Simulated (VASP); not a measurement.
Input of a VASP 6.6.1 run:

Contents of INCAR:

```
SYSTEM = HC20
PREC = Accurate ; ENCUT = 520
EDIFF = 1E-6 ; ISMEAR = 0
SIGMA = 0.05 ; LREAL = Auto
LASPH = .True. ; NELM = 60
ALGO = Normal ; ISIF = 2
LWAVE = .False. ; LCHARG = .False.
LDIPOL = .True. ; IDIPOL = 3
DIPOL = 0.5 0.5 0.290 ; GGA = CA
NBANDS = 108 ; LUSENCCL = .False.
```

The input KPOINTS:

```
Automatic mesh
0
Gamma
  4 4 1
  0 0 0
```

Contents of POSCAR:

```
HC20
1.0
    7.2015518731      0.0000000000      0.0000000000
   -3.3194130427      7.7907812636      0.0000000000
    0.0000000000      0.0000000000     22.7916832250
C H
40 2
Direct
    0.2501129010      0.1667043003      0.1755026147
    0.2501129010      0.6667043003      0.1755026147
    0.7501129009      0.1667043003      0.1755026147
    0.7501129009      0.6667043003      0.1755026147
    0.2498870990      0.3332956997      0.1755026147
    0.2498870990      0.8332956997      0.1755026147
    0.7498870990      0.3332956997      0.1755026147
    0.7498870990      0.8332956997      0.1755026147
    0.2501129010      0.4167043003      0.2291325538
    0.2501129010      0.9167043003      0.2291325538
    0.7501129009      0.4167043003      0.2291325538
    0.7501129009      0.9167043003      0.2291325538
    0.2498870990      0.0832956997      0.2291325538
    0.2498870991      0.5832956997      0.2291325538
    0.7498870990      0.0832956997      0.2291325538
    0.7498870990      0.5832956997      0.2291325538
    0.2500458055      0.1676520614      0.2827258575
    0.2500458055      0.6676520614      0.2827258575
    0.7500458055      0.1676520614      0.2827258575
    0.7500458055      0.6676520614      0.2827258575
    0.2499541945      0.3323479386      0.2827258575
    0.2499541945      0.8323479386      0.2827258575
    0.7499541945      0.3323479386      0.2827258575
    0.7499541945      0.8323479386      0.2827258575
    0.2500622594      0.4183368654      0.3365410697
    0.2500622594      0.9183368654      0.3365410697
    0.7500622594      0.4183368654      0.3365410697
    0.7500622594      0.9183368654      0.3365410697
    0.2499377406      0.0816631346      0.3365410697
    0.2499377406      0.5816631346      0.3365410697
    0.7499377406      0.0816631346      0.3365410697
    0.7499377406      0.5816631346      0.3365410697
    0.2501903787      0.1771682769      0.3857408485
    0.2501903787      0.6771682769      0.3857408485
    0.7501903787      0.1771682769      0.3857408485
    0.7501903787      0.6771682769      0.3857408485
    0.2498096213      0.3228317231      0.3857408485
    0.2498096213      0.8228317231      0.3857408485
    0.7498096213      0.3228317231      0.3857408485
    0.7498096213      0.8228317231      0.3857408485
    0.9998096213      0.2844540147      0.4476055201
    0.9998096213      0.3612094315      0.4476055201
```

Potentials or basis: VASP PAW LDA potentials, release 64 (C, H).

The run is started by

```console
$ cat potpaw_LDA.64/C/POTCAR potpaw_LDA.64/H/POTCAR > POTCAR
$ mpirun -np 1 vasp_std > vasp.out
```

Question: Estimate the band gap on the k mesh.

Answer: 0.02 eV (least direct gap 0.02 eV).

Question: Estimate the largest force.

Answer: 6.936 eV/Å.

Forces in eV/Å, atoms in the order of the input:
```
C   -2.643  6.298  1.113
C   -2.715  6.282  1.129
C   -2.667  6.277  1.105
C   -2.689  6.277  1.117
C    2.634 -6.308  1.127
C    2.723 -6.267  1.111
C    2.667 -6.280  1.101
C    2.683 -6.281  1.123
C   -0.151  0.397 -1.196
C   -0.180  0.394 -1.200
C   -0.153  0.395 -1.171
C   -0.178  0.391 -1.209
C    0.145 -0.387 -1.192
C    0.175 -0.395 -1.196
C    0.177 -0.381 -1.180
C    0.168 -0.399 -1.202
C    0.005 -0.063 -0.012
C   -0.007 -0.010  0.002
C    0.023  0.049 -0.038
C    0.006 -0.015  0.024
C   -0.006  0.015  0.013
C   -0.006 -0.005  0.021
C    0.063 -0.011 -0.044
C   -0.009  0.014  0.032
C   -0.044  0.025  0.051
C   -0.006  0.036  0.018
C    0.003 -0.042  0.091
C   -0.020 -0.040 -0.002
C    0.023  0.116 -0.022
C    0.033 -0.028  0.008
C   -0.007  0.040  0.088
C   -0.036  0.000  0.007
C    0.125 -0.307  0.118
C    0.053 -0.114  0.095
C   -0.467 -0.462 -0.434
C    0.075 -0.157  0.051
C    0.150  0.083 -0.139
C   -0.074  0.101  0.026
C   -0.661  0.031 -0.432
C   -0.067  0.164  0.053
H    2.556 -4.662  0.505
H   -1.700  5.231  0.540
```

The LDA single point behind this (42 atoms in its input) took 4.4 min on one NVIDIA H100 GPU, with one MPI rank of AMD EPYC 7R13 (Zen 3). The host and GPU were shared with other jobs.
